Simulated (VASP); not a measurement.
## PbSe2: single point with PBEsol

The system is PbSe2.

```
CELL_PARAMETERS angstrom
2.00317 1.15653 5.67098
-2.00317 1.15653 5.67098
0.00000 -2.31306 5.67098
ATOMIC_POSITIONS crystal
Pb 0.99872 0.99872 0.99872
Se 0.43980 0.43980 0.43980
Se 0.22815 0.22815 0.22815
```

```yaml
Program: VASP 6.6.1
Task: single point
Functional: PBEsol
Potentials_or_basis: VASP PAW PBE potentials, release 64 (Pb_d, Se)
Cutoff: 500 eV
k_mesh: 6 × 6 × 6
Occupations: fermi-dirac, width 0.02 eV
Spin: no spin polarisation
Dipole_correction: no
Further_INCAR_settings: ALGO = Normal; EDIFF = 1e-06; NBANDS = 20
```

| Quantity | Value |
| --- | --- |
| Pressure | -0.8 GPa |
| Largest force | 0.242 eV/Å |
| Band gap on the k mesh | zero (bands 13 and 14 overlap by 1.48 eV) |

Forces on the atoms (eV/Å):
```
Pb   0.000  0.000  0.025
Se   0.000  0.000  0.217
Se   0.000  0.000 -0.242
```

Stress tensor (GPa, compression positive):
```
-0.59  0.00  0.00
 0.00 -0.59  0.00
 0.00  0.00 -1.12
```

Levels at points of the mesh, in eV from the Fermi level:
```csv
k point,band 11,band 12,band 13,band 14,band 15,band 16
"(0.00, 0.00, 0.00)",-1.21,-0.79,-0.71,-0.71,4.09,4.09
"(0.50, 0.00, 0.00)",-2.21,-2.05,-1.69,0.39,1.94,4.48
"(0.50, 0.50, 0.00)",-2.89,-1.95,-0.02,0.82,3.21,3.64
"(0.50, 0.50, 0.50)",-1.64,-0.05,-0.05,1.13,2.92,3.74
```

It took 72 s on 1 thread of Intel Xeon 8481C, on a shared host, peak memory 0.33 GiB.

Caveat: the PAW data sets were made with another functional, which shifts forces and pressure a little; spin-orbit coupling is left out, which moves the levels of the heavy elements.
